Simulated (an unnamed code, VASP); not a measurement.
# One calculation of W, two programs

```
W
1.0
     3.13487    0.00000    0.00000
     0.00000    3.13487    0.00000
     0.00000    0.00000   22.26970
W
5
Direct
  0.00000 0.00000 0.36576
  0.50000 0.50000 0.42859
  0.00000 0.00000 0.50000
  0.50000 0.50000 0.57141
  0.00000 0.00000 0.63424
```

Alike in both runs: functional LDA; k mesh 12 × 12 × 1; occupations fermi-dirac, width 0.1 eV; no spin polarisation.

The unnamed code relaxed the structure, and its values are those at the end. VASP's run is a single point on that final structure, the one shown.

|  | VASP | unnamed code |
| --- | --- | --- |
| version | VASP 6.6.1 | unnamed code |
| potentials or method | VASP PAW LDA potentials, release 64 (W_sv) | PAW with the unnamed code's default frozen-core files, scalar-relativistic |
| plane-wave cutoff (eV) | 520 | 420 |
| valence electrons in the cell | 70 | 70 |

```tsv
	VASP	unnamed code	unnamed code less VASP
rms of the force components (eV/Å)	0.052	0.000	-0.0522
```

LDA's correlation is that of Perdew and Zunger in VASP and of Perdew and Wang (1992) in the unnamed code. The unnamed code's warnings: stress scf threshold loose, xc potential rough in thin density.

Spin-orbit coupling is off throughout.

Time and hardware:

|  | unnamed code | VASP |
| --- | --- | --- |
| wall time | 58 s | not given |
| run on | 2 threads | 1 core |
| processor | Intel Xeon Platinum 8488C (Sapphire Rapids) | Intel Xeon 8259CL |
| launch command | `dft run input.yaml --threads 2 --pin off --max-ram 4096MiB --backend cpu --events-out ev --progress --plain --runs-dir out` | `mpirun -np 1 vasp_std > vasp.out` |

Each run was timed once on a shared host, so it is rough. The unnamed code's time covers its whole relaxation, of 6 steps. The unnamed code was a development build.
